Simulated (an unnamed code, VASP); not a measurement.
## Two plane-wave programs on WSe2

INCAR

```
SYSTEM = WSe2
PREC     = Accurate       ! precision mode
ENCUT    = 400            ! plane-wave cutoff, eV
EDIFF    = 1E-6           ! SCF threshold, eV
ISMEAR   = 0              ! smearing method
SIGMA    = 0.04           ! smearing width, eV
LREAL    = .FALSE.        ! projectors in reciprocal space
LASPH    = .TRUE.         ! aspherical terms in the spheres
NELM     = 120            ! most SCF steps
ALGO     = Normal         ! electronic algorithm
ISIF     = 2              ! what is computed and relaxed
LWAVE    = .FALSE.        ! write WAVECAR
LCHARG   = .FALSE.        ! write CHGCAR
LDIPOL   = .TRUE.       
IDIPOL   = 3            
DIPOL    = 0.5 0.5 0.620
GGA      = PS             ! functional
IVDW     = 13             ! dispersion correction
NBANDS   = 49             ! bands
GGA_COMPAT= .FALSE.      
NELMDL   = -8
```

File KPOINTS:

```
Automatic mesh
0
G
  9 9 1
  0 0 0
```

POSCAR

```
WSe2
1.0
    0.0000000284      5.6290159447      0.0000000000
   -4.8748708206     -2.8145079477      0.0000000000
    0.0000000000      0.0000000000     32.9450862074
Se W
6 3
Direct
    0.8333333333      0.1666666667      0.5690646979
    0.5000000000      0.5000000000      0.5690593175
    0.1666666667      0.8333333333      0.5693742326
    0.8333333333      0.1666666667      0.6712026578
    0.5000000000      0.5000000000      0.6712072853
    0.1666666667      0.8333333333      0.6710995855
    0.1666901934      0.4994489467      0.6202023717
    0.8327587533      0.8333098066      0.6202023717
    0.5005510533      0.1672412467      0.6202023717
```

Input for the unnamed code:

```yaml
crystal:
  lattice:
    - [2.84e-08, 5.6290159447, 0.0]
    - [-4.8748708206, -2.8145079477, 0.0]
    - [0.0, 0.0, 32.9450862074]
  atoms:
    - { symbol: Se, position: [0.8333333333, 0.1666666667, 0.5690646979] }
    - { symbol: Se, position: [0.5, 0.5, 0.5690593175] }
    - { symbol: Se, position: [0.1666666667, 0.8333333333, 0.5693742326] }
    - { symbol: W, position: [0.1666901934, 0.4994489467, 0.6202023717] }
    - { symbol: W, position: [0.8327587533, 0.8333098066, 0.6202023717] }
    - { symbol: W, position: [0.5005510533, 0.1672412467, 0.6202023717] }
    - { symbol: Se, position: [0.8333333333, 0.1666666667, 0.6712026578] }
    - { symbol: Se, position: [0.5, 0.5, 0.6712072853] }
    - { symbol: Se, position: [0.1666666667, 0.8333333333, 0.6710995855] }
basis:
  ecutwfc: 420
kpoints:
  mp_grid: { grid: [9, 9, 1] }
hamiltonian:
  xc: pbesol
  dispersion: d4
  pseudopotentials: { kind: paw, paw: { folder: soft_1 } }
scf:
  occupations: { method: gaussian, width: 0.04 }
  n_extra_bands: 9
  max_iter: 160
output:
  forces: true
  eigenvalues: true
  write_density: true
  write_potential: true
  elf: true
  volumetric_format: npy
efield:
  axis: 3
  dipole_correction: true
```

Alike in both runs: task single point; functional PBEsol; dispersion D4; k mesh 9 × 9 × 1; occupations gaussian, width 0.04 eV; no spin polarisation.

|  | VASP | unnamed code |
| --- | --- | --- |
| version | VASP 6.6.1 | unnamed code |
| potentials or method | VASP PAW PBE potentials, release 64 (Se, W_sv), cutoff 400 eV | scalar-relativistic, plane waves, PAW |
| valence electrons in the cell | 78 | 138 |

|  | VASP | unnamed code | unnamed code less VASP |
| --- | --- | --- | --- |
| gap on the k mesh at the Fermi level (eV) | 1.66 | 1.66 | -0.001 |
| least direct gap on the mesh (eV) | 1.78 | 1.78 | +0.004 |
| rms of the force components (eV/Å) | 0.023 | 0.027 | +0.0049 |

VASP's potentials were made for PBE, not for PBEsol, and the unnamed code warns of the same on its side. VASP's potentials hold 78 valence electrons a cell and the unnamed code's 138, so a difference there can come from the potentials and not from the codes. The unnamed code's warnings: xc potential rough in thin density.

Neither program's run includes spin-orbit coupling.

How long it took:

- unnamed code: 65 s of wall time on 2 threads of an AMD EPYC 7R13 (Zen 3), started by `dft run input.yaml --threads 2 --pin off --max-ram 32768MiB --backend cpu --events-out ev --progress --plain --runs-dir out`.

Each time is that of a single run on a shared host, so it is rough. A run may also have computed things that aren't shown. The unnamed code was a development build.
